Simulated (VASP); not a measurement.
# CaGaF3 (Pmn2_1) in VASP: single point with PBE

Aim: the single point of CaGaF3 with PBE.

Program: VASP 6.6.1. These are calculated values, not measurements. Logs are shortened: lines on timing, memory, paths and dates and some standing lists are left out, and cuts for length are marked.

### Step 1. The cell of the first run

Symmetry: Pmn2_1, No. 31, orthorhombic system. Conventional cell: a = 6.408 Å, b = 5.307 Å, c = 5.223 Å, α = 90.00°, β = 90.00°, γ = 90.00°. Within 2.9 Å of Ca (site symmetry m) lie 5 F at 2.22 to 2.31 Å. Ga (site symmetry m) has 3 F at 1.99 to 2.21 Å within 2.6 Å. F (site symmetry 1) has 1 Ga at 2.21 Å and 2 Ca at 2.25 to 2.31 Å and 2 F at 2.76 to 2.90 Å within 2.9 Å. F (site symmetry m) has 1 Ga at 1.99 Å and 1 Ca at 2.22 Å within 2.6 Å.

### Step 2. Single point, PBE

INCAR

```
SYSTEM = CaGaF3
PREC     = Accurate       ! precision mode
ENCUT    = 520            ! plane-wave cutoff, eV
EDIFF    = 1E-6           ! SCF threshold, eV
ISMEAR   = 0              ! smearing method
SIGMA    = 0.02           ! smearing width, eV
LREAL    = .False.        ! projectors in reciprocal space
LASPH    = .True.         ! aspherical terms in the spheres
NELM     = 60             ! most SCF steps
ALGO     = Normal         ! electronic algorithm
ISIF     = 2              ! what is computed and relaxed
LWAVE    = .False.        ! write WAVECAR
LCHARG   = .False.        ! write CHGCAR
GGA      = PE             ! functional
NBANDS   = 55             ! bands
```

KPOINTS

```
Automatic mesh
0
Gamma
  4 6 6
  0 0 0
```

POSCAR

```
CaGaF3
1.0
    6.4076261688      0.0000000000      0.0000000000
    0.0000000000      5.3068582050      0.0000000000
    0.0000000000      0.0000000000      5.2230792183
Ca Ga F
2 2 6
Direct
    0.5000000000      0.4777698204      0.0513528236
    0.0000000000      0.5222301796      0.5513528236
    0.0000000000      0.0260189722      0.1414295623
    0.5000000000      0.9739810278      0.6414295623
    0.7156907498      0.6696956408      0.7566583604
    0.7843092502      0.3303043592      0.2566583604
    0.0000000000      0.1791320296      0.7943090346
    0.2156907498      0.3303043592      0.2566583604
    0.2843092502      0.6696956408      0.7566583604
    0.5000000000      0.8208679704      0.2943090346
```

Potentials or basis: VASP PAW PBE potentials, release 64 (Ca_sv, Ga_d, F).

The run is started by

```bash
> cat potpaw_PBE.64/Ca_sv/POTCAR potpaw_PBE.64/Ga_d/POTCAR potpaw_PBE.64/F/POTCAR > POTCAR
> mpirun -np 1 vasp_std > vasp.out
```

OUTCAR:

```text
SYSTEM = CaGaF3
   PREC = Accurate
   ENCUT = 520
   EDIFF = 1E-6
   ISMEAR = 0
   LREAL = .False.
   LASPH = .True.
   NELM = 60
   ISIF = 2
   GGA = PE

 ion  position               nearest neighbor table
   1  0.500  0.478  0.051-  10 2.22   8 2.25   6 2.25   9 2.31   5 2.31
   2  0.000  0.522  0.551-   7 2.22   5 2.25   9 2.25   8 2.31   6 2.31
   3  0.000  0.026  0.141-   7 1.99   6 2.21   8 2.21
   4  0.500  0.974  0.641-  10 1.99   9 2.21   5 2.21
   5  0.716  0.670  0.757-   4 2.21   2 2.25   1 2.31
   6  0.784  0.330  0.257-   3 2.21   1 2.25   2 2.31
   7  0.000  0.179  0.794-   3 1.99   2 2.22
   8  0.216  0.330  0.257-   3 2.21   1 2.25   2 2.31
   9  0.284  0.670  0.757-   4 2.21   2 2.25   1 2.31
  10  0.500  0.821  0.294-   4 1.99   1 2.22

  LATTYP: Found a simple orthorhombic cell.
 ALAT       =     5.2230792183
 B/A-ratio  =     1.0160401524
 C/A-ratio  =     1.2267909218

  Lattice vectors:

 A1 = (   0.0000000000,   0.0000000000,  -5.2230792183)
 A2 = (   0.0000000000,   5.3068582050,   0.0000000000)
 A3 = (   6.4076261688,   0.0000000000,   0.0000000000)

Analysis of symmetry for initial positions (statically):
=====================================================================
 Subroutine PRICEL returns:
 Original cell was already a primitive cell.

 Routine SETGRP: Setting up the symmetry group for a
 simple orthorhombic supercell.

 Subroutine GETGRP returns: Found  4 space group operations
 (whereof  2 operations were pure point group operations)
 out of a pool of  8 trial point group operations.

The static configuration has the point symmetry C_1h.
 The point group associated with its full space group is C_2v.

Analysis of symmetry for dynamics (positions and initial velocities):
=====================================================================
 Subroutine PRICEL returns:
 Original cell was already a primitive cell.

 Routine SETGRP: Setting up the symmetry group for a
 simple orthorhombic supercell.

 Subroutine GETGRP returns: Found  4 space group operations
 (whereof  2 operations were pure point group operations)
 out of a pool of  8 trial point group operations.

The dynamic configuration has the point symmetry C_1h.
 The point group associated with its full space group is C_2v.

 Subroutine INISYM returns: Found  4 space group operations
 (whereof  2 operations are pure point group operations),
 and found     1 'primitive' translations

----------------------------------------------------------------------------------------

                                     Primitive cell

  volume of cell :     177.6075

  direct lattice vectors                    reciprocal lattice vectors
     6.407626169  0.000000000  0.000000000     0.156064036  0.000000000  0.000000000
     0.000000000  5.306858205  0.000000000     0.000000000  0.188435410  0.000000000
     0.000000000  0.000000000  5.223079218     0.000000000  0.000000000  0.191457942

  length of vectors
     6.407626169  5.306858205  5.223079218     0.156064036  0.188435410  0.191457942

  position of ions in fractional coordinates (direct lattice)
     0.500000000  0.477769820  0.051352824
     0.000000000  0.522230180  0.551352824
     0.000000000  0.026018972  0.141429562
     0.500000000  0.973981028  0.641429562
     0.715690750  0.669695641  0.756658360
     0.784309250  0.330304359  0.256658360
     0.000000000  0.179132030  0.794309035
     0.215690750  0.330304359  0.256658360
     0.284309250  0.669695641  0.756658360
     0.500000000  0.820867970  0.294309035

  ion indices of the primitive-cell ions
   primitive index   ion index
                 1           1
                 2           2
                 3           3
                 4           4
                 5           5
                 6           6
                 7           7
                 8           8
                 9           9
                10          10

----------------------------------------------------------------------------------------

 KPOINTS: Automatic mesh

Automatic generation of k-mesh.
 Grid dimensions read from file:
 generate k-points for:    4    6    6

 Generating k-lattice:

  Cartesian coordinates                     Fractional coordinates (reciprocal lattice)
     0.039016009  0.000000000  0.000000000     0.250000000  0.000000000  0.000000000
     0.000000000  0.031405902  0.000000000     0.000000000  0.166666667  0.000000000
     0.000000000  0.000000000  0.031909657     0.000000000  0.000000000  0.166666667

  Length of vectors
     0.039016009  0.031405902  0.031909657

  Shift w.r.t. Gamma in fractional coordinates (k-lattice)
     0.000000000  0.000000000  0.000000000

 Subroutine IBZKPT returns following result:
 ===========================================

 Found     48 irreducible k-points:

 Following reciprocal coordinates:
            Coordinates               Weight
  0.000000  0.000000  0.000000      1.000000
  0.250000  0.000000  0.000000      2.000000
  0.500000  0.000000  0.000000      1.000000
  0.000000  0.166667  0.000000      2.000000
  0.250000  0.166667  0.000000      4.000000
  0.500000  0.166667  0.000000      2.000000
[... 16 lines left out ...]
  0.250000  0.500000  0.166667      4.000000
  0.500000  0.500000  0.166667      2.000000
 [... further k-points ...]
   k-points           NKPTS =     48   k-points in BZ     NKDIM =     48   number of bands    NBANDS=     55
   number of dos      NEDOS =    301   number of ions     NIONS =     10
   total plane-waves  NPLWV =  76800
   dimension x,y,z NGX =    48 NGY =   40 NGZ =   40
   dimension x,y,z NGXF=    96 NGYF=   80 NGZF=   80
   ions per type =               2   2   6
   NGX,Y,Z   is equivalent  to a cutoff of  12.45, 12.53, 12.73 a.u.
   NGXF,Y,Z  is equivalent  to a cutoff of  24.91, 25.06, 25.46 a.u.
 SYSTEM =  CaGaF3
   PREC   = accura    normal or accurate (medium, high low for compatibility)
   ISTART =      0    job   : 0-new  1-cont  2-samecut
   ICHARG =      2    charge: 1-file 2-atom 10-const
   ISPIN  =      1    spin polarized calculation?
   LNONCOLLINEAR =      F non collinear calculations
   LSORBIT =      F    spin-orbit coupling
   LASPH  =      T    aspherical Exc in radial PAW
   ENCUT  =  520.0 eV  38.22 Ry    6.18 a.u.  11.91  9.87  9.71*2*pi/ulx,y,z
   NELM   =     60;   NELMIN=  2; NELMDL= -5     # of ELM steps
   EDIFF  = 0.1E-05   stopping-criterion for ELM
   LREAL  =      F    real-space projection
   EDIFFG = 0.1E-04   stopping-criterion for IOM
   NSW    =      0    number of steps for IOM
   IBRION =     -1    ionic relax: 0-MD 1-quasi-New 2-CG
   NFREE  =      0    steps in history (QN), initial steepest desc. (CG)
   ISIF   =      2    stress and relaxation
   ISYM   =      2    0-nonsym 1-usesym 2-fastsym
   POTIM  = 0.5000    time-step for ionic-motion
   TEBEG  =    0.0;   TEEND  =   0.0 temperature during run
   PSTRESS=    0.0 pullay stress
   NELECT =      88.0000    total number of electrons
   NUPDOWN=      -1.0000    fix difference up-down
   EMIN   =  10.00;   EMAX   =-10.00  energy-range for DOS
   EFERMI =   0.00;   METHOD = LEGACY
   ISMEAR =     0;   SIGMA  =   0.02  broadening in eV -4-tet -1-fermi 0-gaus
   EFERMI_NEDOS =   21; number of points for ismear=-14 and -15
   IALGO  =     38    algorithm
   IMIX   =      4    mixing-type and parameters
     AMIX     =   0.40;   BMIX     =  1.00
     AMIX_MAG =   1.60;   BMIX_MAG =  1.00
  volume/ion in A,a.u.               =      17.76       119.86
  Fermi-wavevector in a.u.,A,eV,Ry     =   1.295434  2.448015 22.832608  1.678149
  Thomas-Fermi vector in A             =   2.426954
   LORBIT       =      0    0 simple, 1 ext, 2 COOP (PROOUT), +10 PAW based schemes
   GGA     = PE    functional components
   LHFCALC =     F    Hartree Fock is set to
   AEXX    =    0.0000 exact exchange contribution
   IVDW    =     0    specifies the selected vdW correction
   LEPSILON=     F    determine dielectric tensor
   LRPA    =     F    only Hartree local field effects (RPA)
 non-spin polarized calculation
 Gauss-broadening in eV      SIGMA  =   0.02
  energy-cutoff  :      520.00
  volume of cell :      177.61
 maximum number of plane-waves:      4824
 NGX is ok and might be reduce to    48
   NGX = 23   NGY = 19   NGZ = 19

 number of electron      88.0000028 magnetization

 Free energy of the ion-electron system (eV)
  ---------------------------------------------------
  ext. energy  EPLUGINS =         0.00000000
  ---------------------------------------------------
  free energy    TOTEN  =       -49.55481756 eV

  energy without entropy =      -49.55481756  energy(sigma->0) =      -49.55481756

 E-fermi :   0.4978     XC(G=0):  -8.7127

 val. band max:        0.3296457157   @ k =   0.0000   0.5000   0.0000
 cond. band min:       3.9053543419   @ k =   0.5000   0.0000   0.5000
 fundamental gap:      3.5757086262
 Fermi energy:         0.4977532464

 k-point     1 :       0.0000    0.0000    0.0000
  band No.  band energies     occupation
      1     -38.5880      2.00000
      2     -38.5763      2.00000
      3     -22.3065      2.00000
      4     -22.2463      2.00000
      5     -22.0661      2.00000
      6     -21.9344      2.00000
[... 47 lines left out ...]
     54       7.2502      0.00000
     55       7.4568      0.00000

 k-point     2 :       0.2500    0.0000    0.0000
  band No.  band energies     occupation
      1     -38.5863      2.00000
      2     -38.5780      2.00000
      3     -22.3158      2.00000
      4     -22.1412      2.00000
      5     -22.1234      2.00000
      6     -21.9294      2.00000
[... 47 lines left out ...]
     54       7.1993      0.00000
     55       7.2512      0.00000
[... 1216 lines left out ...]
     54       7.0137      0.00000
     55       7.0387      0.00000

 k-point    24 :       0.5000    0.5000    0.1667
  band No.  band energies     occupation
      1     -38.5821      2.00000
      2     -38.5821      2.00000
      3     -22.2671      2.00000
      4     -22.2671      2.00000
      5     -21.9633      2.00000
      6     -21.9633      2.00000
[... 47 lines left out ...]
     54       6.8243      0.00000
     55       7.2526      0.00000

 [... further k-points ...]
[... 5 lines left out ...]
  --------------------------------------------------------------------------------------
  -------------------------------------------------------------------------------------
  Total        0.1724862      0.1991159      0.2761484      0.0000000      0.0000000      0.0000000
  in kB        1.5559785      1.7962023      2.4911037      0.0000000      0.0000000      0.0000000
  external PRESSURE =       1.9477615 kB  Pullay stress =       0.0000000 kB

 VOLUME and BASIS-vectors are now :
 -----------------------------------------------------------------------------
  energy-cutoff  :      520.00
  volume of cell :      177.61
      direct lattice vectors                 reciprocal lattice vectors
     6.407626169  0.000000000  0.000000000     0.156064036  0.000000000  0.000000000
     0.000000000  5.306858205  0.000000000     0.000000000  0.188435410  0.000000000
     0.000000000  0.000000000  5.223079218     0.000000000  0.000000000  0.191457942

 POSITION                                       TOTAL-FORCE (eV/Angst)
 -----------------------------------------------------------------------------------
      3.20381      2.53546      0.26822         0.000000     -0.037764     -0.013302
      0.00000      2.77140      2.87976         0.000000      0.037764     -0.013302
      0.00000      0.13808      0.73870         0.000000     -0.079934      0.063700
      3.20381      5.16878      3.35024         0.000000      0.079934      0.063700
      4.58588      3.55398      3.95209        -0.005305      0.005125     -0.000632
      5.02556      1.75288      1.34055         0.005305     -0.005125     -0.000632
      0.00000      0.95063      4.14874         0.000000      0.000964     -0.049134
      1.38207      1.75288      1.34055        -0.005305     -0.005125     -0.000632
      1.82175      3.55398      3.95209         0.005305      0.005125     -0.000632
      3.20381      4.35623      1.53720         0.000000     -0.000964     -0.049134
 -----------------------------------------------------------------------------------
    total drift:                                0.000000      0.000000      0.001069

  FREE ENERGIE OF THE ION-ELECTRON SYSTEM (eV)
  ---------------------------------------------------
  free  energy   TOTEN  =       -49.5548175594 eV

  energy  without entropy=      -49.5548175594  energy(sigma->0) =      -49.55481756
```

It took 13 min on 1 thread of Intel Xeon 8259CL, shared host; peak memory 0.51 GiB.

Results:

```
Free energy            : -49.5548 eV
Pressure               : 0.2 GPa
Largest force          : 0.102 eV/Å
Band gap on the k mesh : 3.58 eV (least direct gap 3.82 eV)
```

Forces in eV/Å, atoms in the order of the input:
```
Ca   0.000 -0.038 -0.013
Ca   0.000  0.038 -0.013
Ga   0.000 -0.080  0.064
Ga   0.000  0.080  0.064
F   -0.005  0.005 -0.001
F    0.005 -0.005 -0.001
F    0.000  0.001 -0.049
F   -0.005 -0.005 -0.001
F    0.005  0.005 -0.001
F    0.000 -0.001 -0.049
```

Stress tensor (GPa, compression positive):
```
0.16 0.00 0.00
0.00 0.18 0.00
0.00 0.00 0.25
```

A k mesh can miss the band edges.
